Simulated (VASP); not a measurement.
In3Se, 4 atoms in the cell. Symmetry: Pm-3m, No. 221, cubic system. The conventional cell has a = 4.804 Å, b = 4.804 Å, c = 4.804 Å, α = 90.00°, β = 90.00°, γ = 90.00°. Within 4.5 Å of In (site symmetry 4/mmm) lie 8 In at 3.40 Å and 4 Se at 3.40 Å. Se (site symmetry m-3m) has 12 In at 3.40 Å within 4.5 Å. 

| Property | Result |
| --- | --- |
| Program | VASP 6.6.1 |
| Task | single point |
| Functional | PBE |
| Potentials or basis | VASP PAW PBE potentials, release 64 (In_d, Se) |
| Cutoff | 500 eV |
| k mesh | 4 × 4 × 4 |
| Occupations | methfessel-paxton, width 0.1 eV |
| Spin | no spin polarisation |
| Dipole correction | no |
| Further INCAR settings | ALGO = Normal; EDIFF = 1e-06; NBANDS = 30 |

Potentials or basis: VASP PAW PBE potentials, release 64 (In_d, Se).

Run with:

```console
$ cat potpaw_PBE.64/In_d/POTCAR potpaw_PBE.64/Se/POTCAR > POTCAR
$ mpirun -np 1 vasp_std > vasp.out
```

Hardware: 1 thread of Intel Xeon 8481C (shared host).

Q: How long does it take, and how much memory?

A: Run time: 17 s on 1 thread of Intel Xeon 8481C, on a shared host, peak memory 0.2 GiB. Counts: scf iterations 12, k points 10.
